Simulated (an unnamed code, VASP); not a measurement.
## Zr2C3: VASP beside the unnamed code

INCAR

```
  PREC = Accurate
  ENCUT = 520
  EDIFF = 1E-7
  ISMEAR = 0
  SIGMA = 0.1
  LREAL = F
  LASPH = T
  NELM = 100
  ALGO = Normal
  ISIF = 2
  LWAVE = F
  LCHARG = F
  GGA = PE
  NBANDS = 26
```

Contents of KPOINTS:

```
Automatic mesh
0
Gamma
  12 12 4
```

Contents of POSCAR:

```
Zr2C3
1.0
    3.1504094923      0.0000000000      0.0000000000
   -1.5752047461      2.7283346527      0.0000000000
    0.0000000000      0.0000000000      6.7560279800
Zr C
2 3
Direct
    0.3333333333      0.6666666667      0.1973797141
    0.6666666667      0.3333333333      0.8026202859
    1.0000000000      0.0000000000      0.0000000000
    0.3333333333      0.6666666667      0.5415544818
    0.6666666667      0.3333333333      0.4584455182
```

Input for the unnamed code:

```yaml
crystal:
  lattice:
    - [3.1504094923, 0.0, 0.0]
    - [-1.5752047461, 2.7283346527, 0.0]
    - [0.0, 0.0, 6.75602798]
  atoms:
    - { symbol: Zr, position: [0.3333333333, 0.6666666667, 0.1973797141] }
    - { symbol: Zr, position: [0.6666666667, 0.3333333333, 0.8026202859] }
    - { symbol: C, position: [1.0, 0.0, 0.0] }
    - { symbol: C, position: [0.3333333333, 0.6666666667, 0.5415544818] }
    - { symbol: C, position: [0.6666666667, 0.3333333333, 0.4584455182] }
basis:
  ecutwfc: 420
kpoints:
  mp_grid: { grid: [12, 12, 4] }
hamiltonian:
  xc: pbe
scf:
  occupations: { method: gaussian, width: 0.1 }
output:
  forces: true
  stress: true
  eigenvalues: true
```

Alike in both runs: task single point; functional PBE; k mesh 12 × 12 × 4; occupations gaussian, width 0.1 eV; no spin polarisation.

|  | VASP | unnamed code |
| --- | --- | --- |
| version | VASP 6.6.1 | unnamed code |
| potentials or method | VASP PAW PBE potentials, release 64 (Zr_sv, C) | scalar-relativistic, plane waves, PAW |
| plane-wave cutoff (eV) | 520 | 420 |
| valence electrons in the cell | 36 | 36 |

VASP gave:

| Property | Result |
| --- | --- |
| gap on the k mesh at the Fermi level (eV) | none |
| pressure (GPa) | 0.2 |
| traceless stress, the component that is largest in VASP (GPa) | -0.09 |
| rms of the force components (eV/Å) | 0.011 |

Task: Estimate the unnamed code's values.

Result: gap on the k mesh at the Fermi level (eV): none; pressure (GPa): 0.0; traceless stress, the component that is largest in VASP (GPa): -0.17; rms of the force components (eV/Å): 0.013.

Atom by atom the forces differ by 0.003 eV/Å (rms over components). A gap of «none» marks a metal or a gap that the smearing closes.

Run times:

|  | VASP | unnamed code |
| --- | --- | --- |
| wall time | not given | 2.4 s |
| run on | 1 core | 1 thread |
| processor | Intel Xeon Platinum 8259CL (Skylake/Cascade Lake) | Intel Xeon 6975P-C (Granite Rapids) |
| launch command | `mpirun -np 1 vasp_std > vasp.out` | `dft run input.yaml --threads 1 --pin off --max-ram 2560MiB --backend cpu --events-out ev --progress --plain --runs-dir out` |

Each time is that of a single run on a host shared with other jobs, which can slow it. A run may also have computed things that aren't shown. The unnamed code was a development build. These times show the scale of the cost.
